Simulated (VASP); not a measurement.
ZrB2: single point with PBEsol

Crystal: ZrB2.

```
Zr B
1.0
     3.15471    0.00000    0.00000
    -1.57735    2.73206    0.00000
     0.00000    0.00000    3.50738
Zr B
1 2
Direct
  0.00000 0.00000 0.00000
  0.33333 0.66667 0.50000
  0.66667 0.33333 0.50000
```

```json
{
 "Program": "VASP 6.6.1",
 "Task": "single point",
 "Functional": "PBEsol",
 "Potentials or basis": "VASP PAW PBE potentials, release 64 (Zr_sv, B)",
 "Cutoff": "500 eV",
 "k mesh": "12 × 12 × 10",
 "Occupations": "gaussian, width 0.05 eV",
 "Spin": "no spin polarisation"
}
```

* Pressure: 0.3 GPa
* Band gap on the k mesh: zero (bands 9 and 10 overlap by 1.14 eV)

Levels at points of the mesh, in eV from the Fermi level:
```
           k point  band 7  band 8  band 9  band 10  band 11  band 12
(0.00, 0.00, 0.00)   -2.76   -2.75   -2.38     3.38     3.38     4.21
(0.50, 0.00, 0.00)   -4.04   -3.15   -2.85     2.20     2.25     4.95
(0.00, 0.00, 0.50)   -1.05   -1.05    0.20     0.20     0.69     0.69
(0.50, 0.00, 0.50)   -4.77   -4.29   -2.04     3.76     4.08     5.34
```

Wall time 27 s on 1 thread of Intel(R) Xeon(R) Processor (Emerald Rapids) (shared host), peak memory 0.18 GiB.

Caveat: the PAW data sets were made with another functional, which shifts forces and pressure a little.
